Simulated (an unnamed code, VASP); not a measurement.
# Al2Cu in VASP and in the unnamed code

INCAR

```
SYSTEM = Al2Cu
  PREC = Accurate
  ENCUT = 520
  EDIFF = 1E-6
  ISMEAR = 0
  SIGMA = 0.15
  LREAL = .False.
  LASPH = .True.
  NELM = 80
  ALGO = Fast
  ISIF = 2
  LWAVE = .False.
  LCHARG = .False.
  GGA = PS
  NBANDS = 46
```

KPOINTS

```
Automatic mesh
0
Gamma
  8 8 8
  0 0 0
```

POSCAR

```
Al2Cu
1.0
    0.0000000000      0.0000000000      5.7260273110
   -4.0492631027      4.0492631027      0.0000000000
   -4.0492631027     -4.0492631027      0.0000000000
Al Cu
8 4
Direct
    0.2500000000      0.7500000000      0.2500000000
    0.7500000000      0.2500000000      0.2500000000
    0.2500000000      0.2500000000      0.7500000000
    0.7500000000      0.7500000000      0.7500000000
    0.2500000000      0.2500000000      0.2500000000
    0.7500000000      0.7500000000      0.2500000000
    0.2500000000      0.7500000000      0.7500000000
    0.7500000000      0.2500000000      0.7500000000
    0.0733492834      0.5000000000      0.0000000000
    0.5000000000      0.0000000000      0.0000000000
    0.0000000000      0.0000000000      0.5000000000
    0.5000000000      0.5000000000      0.5000000000
```

Input for the unnamed code:

```yaml
crystal:
  lattice:
    - [0.0, 0.0, 5.726027311]
    - [-4.0492631027, 4.0492631027, 0.0]
    - [-4.0492631027, -4.0492631027, 0.0]
  atoms:
    - { symbol: Al, position: [0.25, 0.75, 0.25] }
    - { symbol: Al, position: [0.75, 0.25, 0.25] }
    - { symbol: Al, position: [0.25, 0.25, 0.75] }
    - { symbol: Al, position: [0.75, 0.75, 0.75] }
    - { symbol: Al, position: [0.25, 0.25, 0.25] }
    - { symbol: Al, position: [0.75, 0.75, 0.25] }
    - { symbol: Al, position: [0.25, 0.75, 0.75] }
    - { symbol: Al, position: [0.75, 0.25, 0.75] }
    - { symbol: Cu, position: [0.0733492834, 0.5, 0.0] }
    - { symbol: Cu, position: [0.5, 0.0, 0.0] }
    - { symbol: Cu, position: [0.0, 0.0, 0.5] }
    - { symbol: Cu, position: [0.5, 0.5, 0.5] }
basis:
  ecutwfc: 420
kpoints:
  mp_grid: { grid: [8, 8, 8] }
hamiltonian:
  xc: pbesol
scf:
  occupations: { method: gaussian, width: 0.15 }
output:
  forces: true
  stress: true
  eigenvalues: true
```

Alike in both runs: task single point; functional PBEsol; k mesh 8 × 8 × 8; occupations gaussian, width 0.15 eV; no spin polarisation.

```csv
,VASP,unnamed code
version,VASP 6.6.1,unnamed code
potentials or method,"VASP PAW PBE potentials, release 64 (Al, Cu)","scalar-relativistic, plane waves, PAW"
plane-wave cutoff (eV),520,420
valence electrons in the cell,68,100
```

|  | VASP | unnamed code | unnamed code less VASP |
| --- | --- | --- | --- |
| gap on the k mesh at the Fermi level (eV) | none | none | - |
| pressure (GPa) | 2.0 | 1.7 | -0.28 |
| traceless stress, the component that is largest in VASP (GPa) | -1.32 | -1.31 | +0.006 |
| rms of the force components (eV/Å) | 0.690 | 0.692 | +0.0017 |

VASP's potentials were made for PBE, not for PBEsol. Atom by atom the forces differ by 0.004 eV/Å (rms over components). A gap of «none» marks a metal or a gap that the smearing closes. VASP's potentials hold 68 valence electrons a cell and the unnamed code's 100, so a difference there can come from the potentials and not from the codes.

How long it took:

|  | VASP | unnamed code |
| --- | --- | --- |
| wall time | not given | 24 s |
| run on | 1 core | 1 thread |
| processor | virtual AMD Turin | AMD EPYC 9R45 (Zen 5) |
| launch command | `mpirun -np 1 vasp_std > vasp.out` | `dft run input.yaml --threads 1 --pin off --max-ram 2560MiB --backend cpu --events-out ev --progress --plain --runs-dir out` |

Each time is that of a single run on a shared host, so it is rough. A run may also have computed things that aren't shown. The unnamed code was a development build.
